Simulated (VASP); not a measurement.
# AlH7 in VASP: single point with PBE

Aim: the single point of AlH7 with PBE.

All numbers are computed with VASP 6.6.1; they aren't measurements. Logs are shortened: lines on timing, memory, paths and dates and some standing lists are left out, and cuts for length are marked.

### Step 1. The cell of the first run

The typed cell holds 8 atoms: a = 5.286 Å, b = 5.286 Å, c = 3.668 Å, α = 90.00°, β = 90.00°, γ = 120.00°.

The cell was generated, and may not be a known phase.

### Step 2. Single point, PBE

Contents of INCAR:

```
SYSTEM = AlH7
ALGO = Normal
EDIFF = 1E-6
ENCUT = 500
GGA = PE
GGA_COMPAT = .FALSE.
ISIF = 2
ISMEAR = 0
LASPH = .TRUE.
LCHARG = .FALSE.
LREAL = .FALSE.
LWAVE = .FALSE.
NBANDS = 15
NELM = 120
PREC = Accurate
SIGMA = 0.2
```

Contents of KPOINTS:

```
k-points
0
G
  4 4 4
  0 0 0
```

Contents of POSCAR:

```
AlH7
1.0
    5.2860453988      0.0000000000      0.0000000000
   -2.6430226994      4.5778496009      0.0000000000
    0.0000000000      0.0000000000      3.6677703594
Al H
1 7
Direct
    0.0000000000      0.0000000000      0.5000000000
    0.4242863877     -0.0000889378      0.5000000000
    1.0000889378      0.4243753255      0.5000000000
    0.5756246745      0.5757136123      0.5000000000
    0.5757136123      1.0000889378      0.5000000000
   -0.0000889378      0.5756246745      0.5000000000
    0.4243753255      0.4242863877      0.5000000000
    0.0000000000      0.0000000000      0.0000000000
```

Potentials or basis: VASP PAW PBE potentials, release 64 (Al, H).

Launch:

```console
$ cat potpaw_PBE.64/Al/POTCAR potpaw_PBE.64/H/POTCAR > POTCAR
$ mpirun -np 1 vasp_std > vasp.out
```

OUTCAR:

```text
SYSTEM = AlH7
   EDIFF = 1E-6
   ENCUT = 500
   GGA = PE
   ISIF = 2
   ISMEAR = 0
   LASPH = .TRUE.
   LREAL = .FALSE.
   NELM = 120
   PREC = Accurate

 ion  position               nearest neighbor table
   1  0.000  0.000  0.500-   8 1.83   8 1.83
   2  0.424  1.000  0.500-   5 0.80
   3  0.000  0.424  0.500-   6 0.80
   4  0.576  0.576  0.500-   7 0.80
   5  0.576  0.000  0.500-   2 0.80
   6  1.000  0.576  0.500-   3 0.80
   7  0.424  0.424  0.500-   4 0.80
   8  0.000  0.000  0.000-   1 1.83   1 1.83

  LATTYP: Found a hexagonal cell.
 ALAT       =     5.2860453988
 C/A-ratio  =     0.6938590350

  Lattice vectors:

 A1 = (   5.2860453988,   0.0000000000,   0.0000000000)
 A2 = (  -2.6430226994,   4.5778496009,   0.0000000000)
 A3 = (   0.0000000000,   0.0000000000,   3.6677703594)

Analysis of symmetry for initial positions (statically):
=====================================================================
 Subroutine PRICEL returns:
 Original cell was already a primitive cell.

 Routine SETGRP: Setting up the symmetry group for a
 hexagonal supercell.

 Subroutine GETGRP returns: Found 12 space group operations
 (whereof 12 operations were pure point group operations)
 out of a pool of 24 trial point group operations.

The static configuration has the point symmetry C_6h.

Analysis of symmetry for dynamics (positions and initial velocities):
=====================================================================
 Subroutine PRICEL returns:
 Original cell was already a primitive cell.

 Routine SETGRP: Setting up the symmetry group for a
 hexagonal supercell.

 Subroutine GETGRP returns: Found 12 space group operations
 (whereof 12 operations were pure point group operations)
 out of a pool of 24 trial point group operations.

The dynamic configuration has the point symmetry C_6h.

 Subroutine INISYM returns: Found 12 space group operations
 (whereof 12 operations are pure point group operations),
 and found     1 'primitive' translations

----------------------------------------------------------------------------------------

                                     Primitive cell

  volume of cell :      88.7554

  direct lattice vectors                    reciprocal lattice vectors
[... 102 lines left out ...]
   EFERMI_NEDOS =   21; number of points for ismear=-14 and -15
   IALGO  =     38    algorithm
   IMIX   =      4    mixing-type and parameters
     AMIX     =   0.40;   BMIX     =  1.00
     AMIX_MAG =   1.60;   BMIX_MAG =  1.00
  volume/ion in A,a.u.               =      11.09        74.87
  Fermi-wavevector in a.u.,A,eV,Ry     =   0.790697  1.494200  8.506382  0.625201
  Thomas-Fermi vector in A             =   1.896090
   LORBIT       =      0    0 simple, 1 ext, 2 COOP (PROOUT), +10 PAW based schemes
   GGA     = PE    functional components
   LHFCALC =     F    Hartree Fock is set to
   AEXX    =    0.0000 exact exchange contribution
   IVDW    =     0    specifies the selected vdW correction
   LEPSILON=     F    determine dielectric tensor
   LRPA    =     F    only Hartree local field effects (RPA)
 non-spin polarized calculation
 Gauss-broadening in eV      SIGMA  =   0.20
  energy-cutoff  :      500.00
  volume of cell :       88.76
 maximum number of plane-waves:      2281
 NGX is ok and might be reduce to    40

 number of electron      10.0000002 magnetization

 Free energy of the ion-electron system (eV)
  ---------------------------------------------------
  ext. energy  EPLUGINS =         0.00000000
  ---------------------------------------------------
  free energy    TOTEN  =       -25.07345001 eV

  energy without entropy =      -25.04170097  energy(sigma->0) =      -25.05757549

 E-fermi :   0.0352     XC(G=0):  -6.6149

 val. band max:       -0.0784543784   @ k =   0.0000   0.0000   0.5000
 cond. band min:       0.1126712882   @ k =   0.2500  -0.0000   0.0000
 fundamental gap:      0.1911256667
 Fermi energy:         0.0351712683

 k-point     1 :       0.0000    0.0000    0.0000
  band No.  band energies     occupation
      1      -9.7872      2.00000
      2      -6.4523      2.00000
      3      -6.4523      2.00000
      4      -5.3238      2.00000
      5      -0.9087      2.00000
      6      -0.9087      2.00000
      7       3.6742      0.00000
      8       3.7239      0.00000
      9       4.6967      0.00000
     10       7.1503      0.00000
     11       9.8824      0.00000
     12      10.2257      0.00000
     13      10.2257      0.00000
     14      10.7072      0.00000
[... 185 lines left out ...]
      2      -7.3348      2.00000
      3      -6.7664      2.00000
      4      -5.1086      2.00000
      5      -2.7960      2.00000
      6       1.7137      0.00000
      7       2.8105      0.00000
      8       3.7542      0.00000
      9       3.8539      0.00000
     10       5.7921      0.00000
     11       7.0323      0.00000
     12       7.5422      0.00000
     13       8.4386      0.00000
     14       9.0940      0.00000
     15      10.2580      0.00000

------------------------ aborting loop because EDIFF is reached ----------------------------------------

  FORCE on cell =-STRESS in cart. coord.  units (eV):
  Direction    XX          YY          ZZ          XY          YZ          ZX
  --------------------------------------------------------------------------------------
  -------------------------------------------------------------------------------------
  Total        0.1410463      0.1410463     -0.0401292      0.0000000      0.0000000      0.0000000
  in kB        2.5461129      2.5461129     -0.7243960      0.0000000      0.0000000      0.0000000
  external PRESSURE =       1.4559433 kB  Pullay stress =       0.0000000 kB

 VOLUME and BASIS-vectors are now :
 -----------------------------------------------------------------------------
  energy-cutoff  :      500.00
  volume of cell :       88.76
      direct lattice vectors                 reciprocal lattice vectors
     5.286045399  0.000000000  0.000000000     0.189177339  0.109221587  0.000000000
    -2.643022699  4.577849601  0.000000000     0.000000000  0.218443175  0.000000000
     0.000000000  0.000000000  3.667770359     0.000000000  0.000000000  0.272645205

 POSITION                                       TOTAL-FORCE (eV/Angst)
 -----------------------------------------------------------------------------------
      0.00000      0.00000      1.83389        -0.000000     -0.000000     -0.000000
     -0.39999      4.57744      1.83389         0.014655      0.000549      0.000000
     -1.12116      1.94273      1.83389        -0.007803      0.012417     -0.000000
      1.52115      2.63553      1.83389        -0.006852     -0.012967      0.000000
      3.04301      0.00041      1.83389        -0.014655     -0.000549      0.000000
      3.76419      2.63512      1.83389         0.007803     -0.012417      0.000000
      1.12187      1.94232      1.83389         0.006852      0.012967      0.000000
      0.00000      0.00000      0.00000        -0.000000     -0.000000     -0.000000
 -----------------------------------------------------------------------------------
    total drift:                                0.000000     -0.000000      0.000000

  FREE ENERGIE OF THE ION-ELECTRON SYSTEM (eV)
  ---------------------------------------------------
  free  energy   TOTEN  =       -25.0734500145 eV

  energy  without entropy=      -25.0417009748  energy(sigma->0) =      -25.05757549
```

OSZICAR:

```text
N       E                     dE             d eps       ncg     rms          rms(c)
DAV:   1    -0.599279413502E+01   -0.59928E+01   -0.31027E+03   360   0.463E+02
DAV:   2    -0.256233686005E+02   -0.19631E+02   -0.18711E+02   480   0.818E+01
DAV:   3    -0.265876731612E+02   -0.96430E+00   -0.96041E+00   444   0.161E+01
DAV:   4    -0.265960693362E+02   -0.83962E-02   -0.83940E-02   458   0.167E+00
DAV:   5    -0.265963496122E+02   -0.28028E-03   -0.28027E-03   472   0.307E-01    0.715E+00
DAV:   6    -0.254665802432E+02    0.11298E+01   -0.70915E-01   423   0.346E+00    0.376E+00
DAV:   7    -0.250638515497E+02    0.40273E+00   -0.10909E+00   416   0.462E+00    0.531E-01
DAV:   8    -0.250733304634E+02   -0.94789E-02   -0.73131E-02   388   0.132E+00    0.323E-01
DAV:   9    -0.250731241151E+02    0.20635E-03   -0.71393E-03   388   0.387E-01    0.136E-01
DAV:  10    -0.250734209694E+02   -0.29685E-03   -0.99322E-04   381   0.170E-01    0.376E-02
DAV:  11    -0.250734599450E+02   -0.38976E-04   -0.18727E-04   458   0.687E-02    0.213E-02
DAV:  12    -0.250734495364E+02    0.10409E-04   -0.31392E-05   402   0.262E-02    0.297E-03
DAV:  13    -0.250734500145E+02   -0.47812E-06   -0.37114E-06   437   0.914E-03
   1 F= -.25073450E+02 E0= -.25057575E+02  d E =-.317490E-01
```

stdout:

```text
POSCAR found type information on POSCAR AlH
 POSCAR found :  2 types and       8 ions
 scaLAPACK will be used
 LDA part: xc-table for (Slater+PW92), standard interpolation
 POSCAR, INCAR and KPOINTS ok, starting setup
 FFT: planning ... GRIDC
 FFT: planning ... GRID_SOFT
 FFT: planning ... GRID
 WAVECAR not read
 entering main loop
```

Run time: 14 s. Hardware: 1 thread of Intel Xeon 8481C, shared host; peak memory 0.19 GiB.

What came out:

```
Free energy            : -25.0735 eV
Pressure               : 0.1 GPa
Largest force          : 0.015 eV/Å
Band gap on the k mesh : zero (bands 5 and 6 overlap by 1.78 eV)
```

Forces on the atoms (eV/Å):
```
Al   0.000  0.000  0.000
H    0.015  0.001  0.000
H   -0.008  0.012  0.000
H   -0.007 -0.013  0.000
H   -0.015 -0.001  0.000
H    0.008 -0.012  0.000
H    0.007  0.013  0.000
H    0.000  0.000  0.000
```

Stress tensor (GPa, compression positive):
```
 0.25  0.00  0.00
 0.00  0.25  0.00
 0.00  0.00 -0.07
```

Caveat: the k points lie up to 0.43 Å⁻¹ apart, too coarse for converged energies and pressures of a metal.

The gap in the log of VASP goes by the Fermi energy; the results here count the filled bands.